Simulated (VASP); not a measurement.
Set up this calculation in VASP 6.6.1, as the native input.

```yaml
Task: single point
Functional: PBEsol
Potentials_or_basis: VASP PAW PBE potentials, release 64 (Rh_pv)
Cutoff: 400 eV
k_mesh: 14 × 14 × 1
Occupations: methfessel-paxton, width 0.1 eV
Spin: no spin polarisation
Dipole_correction: yes
Further_INCAR_settings: ALGO = Normal; EDIFF = 1e-06; NBANDS = 62; NELMDL = -8
```

The structure of Rh lies in POSCAR:

```
Rh
1.0
    2.6725144170      0.0000000000      0.0000000000
    1.3362572090      2.3144653770      0.0000000000
    0.0000000000      0.0000000000     37.0925933040
Rh
7
Direct
    0.0000000000      0.0000000000      0.3235147217
    0.3333333333      0.3333333333      0.3823431478
    0.6666666667      0.6666666667      0.4411715739
    0.0000000000      0.0000000000      0.5000000000
    0.3333333333      0.3333333333      0.5588284261
    0.6666666667      0.6666666667      0.6176568522
    0.0000000000      0.0000000000      0.6764852783
```

These files were run (other wordings do the same):

INCAR

```
SYSTEM = Rh
PREC     = Accurate       ! precision mode
ENCUT    = 400            ! plane-wave cutoff, eV
EDIFF    = 1E-6           ! SCF threshold, eV
ISMEAR   = 1              ! smearing method
SIGMA    = 0.1            ! smearing width, eV
LREAL    = .False.        ! projectors in reciprocal space
LASPH    = .True.         ! aspherical terms in the spheres
NELM     = 120            ! most SCF steps
ALGO     = Normal         ! electronic algorithm
ISIF     = 2              ! what is computed and relaxed
LWAVE    = .False.        ! write WAVECAR
LCHARG   = .True.         ! write CHGCAR
LDIPOL   = .True.       
IDIPOL   = 3            
DIPOL    = 0.5 0.5 0.500
GGA      = PS             ! functional
LELF     = .True.         ! ELF
LVHAR    = .True.       
LVACPOTAV= .True.       
NBANDS   = 62             ! bands
GGA_COMPAT= .False.      
NELMDL   = -8
```

KPOINTS

```
Automatic mesh
0
Gamma
  14 14 1
  0 0 0
```

Potentials or basis: VASP PAW PBE potentials, release 64 (Rh_pv).

Run with:

```sh
$ cat potpaw_PBE.64/Rh_pv/POTCAR > POTCAR
$ mpirun -np 1 vasp_std > vasp.out
```

Results of the run:

| Property | Result |
| --- | --- |
| Largest force | 0.367 eV/Å |
| Band gap on the k mesh | zero (an odd number of electrons rules out a gap without spin polarisation) |

Caveat: the PAW data sets were made with another functional, which shifts forces and pressure a little.

Wall time 12 min on 1 thread of Oxide Virtual Turin-like Processor (shared host), peak memory 0.32 GiB.
